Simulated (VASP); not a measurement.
# PdSO in VASP: a series of runs, part 2 of 2

VASP 6.6.1. Earlier steps stand in the parts before.

## 4. Single point, PBE+D3(BJ)

This run uses another cell than the first one.

File INCAR:

```
PREC     = Accurate       # precision mode
ENCUT    = 520            # plane-wave cutoff, eV
EDIFF    = 1E-6           # SCF threshold, eV
ISMEAR   = 0              # smearing method
SIGMA    = 0.1            # smearing width, eV
LREAL    = False          # projectors in reciprocal space
LASPH    = True           # aspherical terms in the spheres
NELM     = 120            # most SCF steps
ALGO     = Normal         # electronic algorithm
ISIF     = 2              # what is computed and relaxed
LWAVE    = False          # write WAVECAR
LCHARG   = False          # write CHGCAR
LDIPOL   = True         
IDIPOL   = 3            
DIPOL    = 0.5 0.5 0.496
GGA      = PE             # functional
IVDW     = 12             # dispersion correction
NBANDS   = 18             # bands
GGA_COMPAT= False        
NELMDL   = -8
```

File KPOINTS:

```
Automatic mesh
0
Gamma
  9 9 1
```

File POSCAR:

```
PdSO
1.0
    3.8963887995      0.0000000000      0.0000000000
   -1.9481943998      3.3743716833      0.0000000000
    0.0000000000      0.0000000000     20.7454362124
Pd O S
1 1 1
Direct
    0.0000000000      0.0000000000      0.5006214620
    0.3333333333      0.6666666667      0.4542067956
    0.3333333333      0.6666666667      0.5324272818
```

Potentials or basis: VASP PAW PBE potentials, release 64 (Pd, O, S).

Started as:

```
$ cat potpaw_PBE.64/Pd/POTCAR potpaw_PBE.64/O/POTCAR potpaw_PBE.64/S/POTCAR > POTCAR
$ mpirun -np 1 vasp_std > vasp.out
```

OUTCAR:

```text
PREC = Accurate
   ENCUT = 520
   EDIFF = 1E-6
   ISMEAR = 0
   LREAL = False
   LASPH = True
   NELM = 120
   ISIF = 2
   GGA = PE
   IVDW = 12
   NELMDL = -8
 IVDW          = 12

 ion  position               nearest neighbor table
   1  0.000  0.000  0.501-   3 2.34   3 2.34   3 2.34   2 2.45   2 2.45   2 2.45
   2  0.333  0.667  0.454-   3 1.62   1 2.45   1 2.45   1 2.45
   3  0.333  0.667  0.532-   2 1.62   1 2.34   1 2.34   1 2.34

  LATTYP: Found a hexagonal cell.
 ALAT       =     3.8963887995
 C/A-ratio  =     5.3242726227

  Lattice vectors:

 A1 = (   3.8963887995,   0.0000000000,   0.0000000000)
 A2 = (  -1.9481943998,   3.3743716833,   0.0000000000)
 A3 = (   0.0000000000,   0.0000000000,  20.7454362124)

Analysis of symmetry for initial positions (statically):
=====================================================================
 Subroutine PRICEL returns:
 Original cell was already a primitive cell.

 Routine SETGRP: Setting up the symmetry group for a
 hexagonal supercell.

 Subroutine GETGRP returns: Found  6 space group operations
 (whereof  6 operations were pure point group operations)
 out of a pool of 24 trial point group operations.

The static configuration has the point symmetry C_3v.

Analysis of symmetry for dynamics (positions and initial velocities):
=====================================================================
 Subroutine PRICEL returns:
 Original cell was already a primitive cell.

 Routine SETGRP: Setting up the symmetry group for a
 hexagonal supercell.

 Subroutine GETGRP returns: Found  6 space group operations
 (whereof  6 operations were pure point group operations)
 out of a pool of 24 trial point group operations.

The dynamic configuration has the point symmetry C_3v.

 Subroutine INISYM returns: Found  6 space group operations
 (whereof  6 operations are pure point group operations),
 and found     1 'primitive' translations

----------------------------------------------------------------------------------------

                                     Primitive cell

  volume of cell :     272.7582

  direct lattice vectors                    reciprocal lattice vectors
     3.896388799  0.000000000  0.000000000     0.256647899  0.148175734  0.000000000
    -1.948194400  3.374371683  0.000000000     0.000000000  0.296351467  0.000000000
     0.000000000  0.000000000 20.745436212     0.000000000  0.000000000  0.048203373

  length of vectors
     3.896388799  3.896388799 20.745436212     0.296351467  0.296351467  0.048203373

  position of ions in fractional coordinates (direct lattice)
     0.000000000  0.000000000  0.500621462
     0.333333333  0.666666667  0.454206796
     0.333333333  0.666666667  0.532427282

  ion indices of the primitive-cell ions
   primitive index   ion index
                 1           1
                 2           2
                 3           3

----------------------------------------------------------------------------------------

 KPOINTS: Automatic mesh

Automatic generation of k-mesh.
 Grid dimensions read from file:
 generate k-points for:    9    9    1

 Generating k-lattice:

[... 26 lines left out ...]
  0.444444  0.111111  0.000000      6.000000
  0.222222  0.222222  0.000000      6.000000
  0.333333  0.222222  0.000000     12.000000
  0.333333  0.333333  0.000000      2.000000
   k-points           NKPTS =     12   k-points in BZ     NKDIM =     12   number of bands    NBANDS=     18
   number of dos      NEDOS =    301   number of ions     NIONS =      3
   total plane-waves  NPLWV = 144000
   dimension x,y,z NGX =    30 NGY =   30 NGZ =  160
   dimension x,y,z NGXF=    60 NGYF=   60 NGZF=  320
   ions per type =               1   1   1
   NGX,Y,Z   is equivalent  to a cutoff of  12.80, 12.80, 12.82 a.u.
   NGXF,Y,Z  is equivalent  to a cutoff of  25.60, 25.60, 25.64 a.u.
 SYSTEM =  unknown system
   PREC   = accura    normal or accurate (medium, high low for compatibility)
   ISTART =      0    job   : 0-new  1-cont  2-samecut
   ICHARG =      2    charge: 1-file 2-atom 10-const
   ISPIN  =      1    spin polarized calculation?
   LNONCOLLINEAR =      F non collinear calculations
   LSORBIT =      F    spin-orbit coupling
   LASPH  =      T    aspherical Exc in radial PAW
   ENCUT  =  520.0 eV  38.22 Ry    6.18 a.u.   7.24  7.24 38.57*2*pi/ulx,y,z
   NELM   =    120;   NELMIN=  2; NELMDL= -8     # of ELM steps
   EDIFF  = 0.1E-05   stopping-criterion for ELM
   LREAL  =      F    real-space projection
   EDIFFG = 0.1E-04   stopping-criterion for IOM
   NSW    =      0    number of steps for IOM
   IBRION =     -1    ionic relax: 0-MD 1-quasi-New 2-CG
   NFREE  =      0    steps in history (QN), initial steepest desc. (CG)
   ISIF   =      2    stress and relaxation
   ISYM   =      2    0-nonsym 1-usesym 2-fastsym
   POTIM  = 0.5000    time-step for ionic-motion
   TEBEG  =    0.0;   TEEND  =   0.0 temperature during run
   PSTRESS=    0.0 pullay stress
   NELECT =      22.0000    total number of electrons
   NUPDOWN=      -1.0000    fix difference up-down
   EMIN   =  10.00;   EMAX   =-10.00  energy-range for DOS
   EFERMI =   0.00;   METHOD = LEGACY
   ISMEAR =     0;   SIGMA  =   0.10  broadening in eV -4-tet -1-fermi 0-gaus
   EFERMI_NEDOS =   21; number of points for ismear=-14 and -15
   IALGO  =     38    algorithm
   IMIX   =      4    mixing-type and parameters
     AMIX     =   0.40;   BMIX     =  1.00
     AMIX_MAG =   1.60;   BMIX_MAG =  1.00
  volume/ion in A,a.u.               =      90.92       613.55
  Fermi-wavevector in a.u.,A,eV,Ry     =   0.707332  1.336663  6.807242  0.500318
  Thomas-Fermi vector in A             =   1.793352
   LORBIT       =      0    0 simple, 1 ext, 2 COOP (PROOUT), +10 PAW based schemes
   GGA     = PE    functional components
   LHFCALC =     F    Hartree Fock is set to
   AEXX    =    0.0000 exact exchange contribution
   IVDW    =    12    specifies the selected vdW correction
   LEPSILON=     F    determine dielectric tensor
   LRPA    =     F    only Hartree local field effects (RPA)
 non-spin polarized calculation
 Gauss-broadening in eV      SIGMA  =   0.10
  energy-cutoff  :      520.00
  volume of cell :      272.76
 maximum number of plane-waves:      7367
 NGX is ok and might be reduce to    30
   NGX = 15   NGY = 15   NGZ = 77

 dipolmoment           0.000000      0.000000      0.000006 electrons x Angstroem

 number of electron      21.9999993 magnetization

 dipolmoment           0.000000      0.000000     -0.096167 electrons x Angstroem

 Free energy of the ion-electron system (eV)
  ---------------------------------------------------
  ext. energy  EPLUGINS =         0.00000000
  ---------------------------------------------------
  free energy    TOTEN  =       -14.41953218 eV

  energy without entropy =      -14.40537455  energy(sigma->0) =      -14.41245336

 E-fermi :  -2.6040     XC(G=0):  -2.3542

 val. band max:       -2.6301236582   @ k =   0.1111   0.0000   0.0000
 cond. band min:      -2.5307319921   @ k =   0.2222   0.2222   0.0000
 fundamental gap:      0.0993916660
 Fermi energy:        -2.6039803863

 k-point     1 :       0.0000    0.0000    0.0000
  band No.  band energies     occupation
      1     -24.3325      2.00000
      2     -15.9583      2.00000
      3      -9.9954      2.00000
      4      -9.9954      2.00000
      5      -9.3420      2.00000
      6      -6.5867      2.00000
[... 229 lines left out ...]
      5      -8.9937      2.00000
      6      -7.4180      2.00000
[... 10 lines left out ...]
     17       4.9900      0.00000
     18       5.3305      0.00000

------------------------ aborting loop because EDIFF is reached ----------------------------------------

 vacuum level on the upper side and lower side of the slab       (xc-potential included)        -0.823         0.472

 Edisp (eV)   -0.43643

 E8    (eV) :    -0.1807

  FORCE on cell =-STRESS in cart. coord.  units (eV):
  Direction    XX          YY          ZZ          XY          YZ          ZX
  --------------------------------------------------------------------------------------
  -------------------------------------------------------------------------------------
  Total      -0.06337    -0.06337    -0.12323     0.00000     0.00000     0.00000
  in kB      -0.37221    -0.37221    -0.72385     0.00000     0.00000     0.00000
  external pressure =       -0.49 kB  Pullay stress =        0.00 kB

 VOLUME and BASIS-vectors are now :
 -----------------------------------------------------------------------------
  energy-cutoff  :      520.00
  volume of cell :      272.76
      direct lattice vectors                 reciprocal lattice vectors
     3.896388799  0.000000000  0.000000000     0.256647899  0.148175734  0.000000000
    -1.948194400  3.374371683  0.000000000     0.000000000  0.296351467  0.000000000
     0.000000000  0.000000000 20.745436212     0.000000000  0.000000000  0.048203373

 POSITION                                       TOTAL-FORCE (eV/Angst)
 -----------------------------------------------------------------------------------
      0.00000      0.00000     10.38561        -0.000000      0.000000     -0.060933
     -0.00000      2.24958      9.42272         0.000000     -0.000000      0.075090
     -0.00000      2.24958     11.04544        -0.000000      0.000000     -0.014157
 -----------------------------------------------------------------------------------
    total drift:                                0.000000     -0.000000     -0.000803

  FREE ENERGIE OF THE ION-ELECTRON SYSTEM (eV)
  ---------------------------------------------------
  free  energy   TOTEN  =       -14.8559633676 eV

  energy  without entropy=      -14.8418057403  energy(sigma->0) =      -14.84888455

 vacuum level on the upper side and lower side of the slab         1.033         2.354
```

It took 2.2 min on 1 thread of Intel Xeon 8481C, shared host; peak memory 0.42 GiB.

What came out:

| Quantity | Value |
| --- | --- |
| Free energy | -14.8560 eV |
| Largest force | 0.075 eV/Å |
| Band gap on the k mesh | zero (bands 11 and 12 overlap by 0.21 eV) |
| Dispersion energy per atom | -0.145 eV |

Forces on the atoms (eV/Å):
```
Pd   0.000  0.000 -0.061
O    0.000  0.000  0.075
S    0.000  0.000 -0.014
```

Levels at points of the mesh, in eV from the Fermi level:
| k point | band 8 | band 9 | band 10 | band 11 | band 12 | band 13 | band 14 | band 15 |
| --- | --- | --- | --- | --- | --- | --- | --- | --- |
| (0.00, 0.00, 0.00) | -2.84 | -1.70 | -1.70 | 0.28 | 0.60 | 0.60 | 2.68 | 4.13 |

## 5. Single point, PBE+D3(BJ)

File INCAR:

```
ALGO = Normal
DIPOL = 0.5 0.5 0.500
EDIFF = 1E-6
ENCUT = 520
GGA = PE
GGA_COMPAT = F
IDIPOL = 3
ISIF = 2
ISMEAR = 0
IVDW = 12
LASPH = T
LCHARG = T
LDIPOL = T
LELF = T
LREAL = F
LVACPOTAV = T
LVHAR = T
LWAVE = F
NBANDS = 18
NELM = 120
NELMDL = -8
PREC = Accurate
SIGMA = 0.1
```

File KPOINTS:

```
k-points
0
Gamma
  12 12 1
```

File POSCAR:

```
PdSO
1.0
    3.8963888648      0.0000000000      0.0000000000
   -1.9481944324      3.3743717399      0.0000000000
    0.0000000000      0.0000000000     32.0000000000
Pd O S
1 1 1
Direct
    0.0000000000      0.0000000000      0.4970133038
    0.3333333333      0.6666666667      0.5268593849
    0.3333333333      0.6666666667      0.4761273112
```

Started as:

```
$ cat potpaw_PBE.64/Pd/POTCAR potpaw_PBE.64/O/POTCAR potpaw_PBE.64/S/POTCAR > POTCAR
$ mpirun -np 1 vasp_std > vasp.out
```

Wall time 8.4 min (1 thread of Intel Xeon 8481C, shared host); peak memory 0.62 GiB.

Results (log left out):

```
Free energy                : -14.8590 eV
Largest force              : 0.055 eV/Å
Band gap on the k mesh     : zero (bands 11 and 12 overlap by 0.18 eV)
Dispersion energy per atom : -0.145 eV
```

Forces on the atoms (eV/Å):
```
Pd   0.000  0.000 -0.024
O    0.000  0.000 -0.031
S    0.000  0.000  0.055
```

Levels at points of the mesh, in eV from the Fermi level:
```
           k point  band 7  band 8  band 9  band 10  band 11  band 12  band 13  band 14  band 15  band 16
(0.00, 0.00, 0.00)   -3.99   -2.84   -1.70    -1.70     0.26     0.57     0.57     2.66     3.86     4.34
(0.50, 0.00, 0.00)   -3.80   -3.28   -2.84    -2.54    -1.57     0.20     2.05     4.70     5.70     6.29
```

## 6. Overview

| cell | k mesh | gap on the mesh (eV) | largest force (eV/Å) |
| --- | --- | --- | --- |
| a = 3.896, b = 3.896, c = 32.000 Å, angles 90.0, 90.0, 120.0°, 3 atoms, atomic positions A | 12 × 12 × 1 | none | 0.06 |
| a = 3.896, b = 3.896, c = 20.745 Å, angles 90.0, 90.0, 120.0°, 3 atoms, atomic positions A | 9 × 9 × 1 | none | 0.08 |
| a = 3.896, b = 3.896, c = 20.745 Å, angles 90.0, 90.0, 120.0°, 3 atoms, atomic positions B | 9 × 9 × 1 | none | 0.08 |
| a = 3.896, b = 3.896, c = 32.000 Å, angles 90.0, 90.0, 120.0°, 3 atoms, atomic positions C | 12 × 12 × 1 | none | 0.06 |

Alike in all rows: task single point; level PBE+D3(BJ); potentials or basis VASP PAW PBE potentials, release 64 (Pd, O, S); no spin polarisation; cutoff (eV) 520; smearing gaussian 0.1 eV.

Absolute energies hang on the potentials; compare differences alone.

The gap in the log of VASP goes by the Fermi energy; the results here count the filled bands.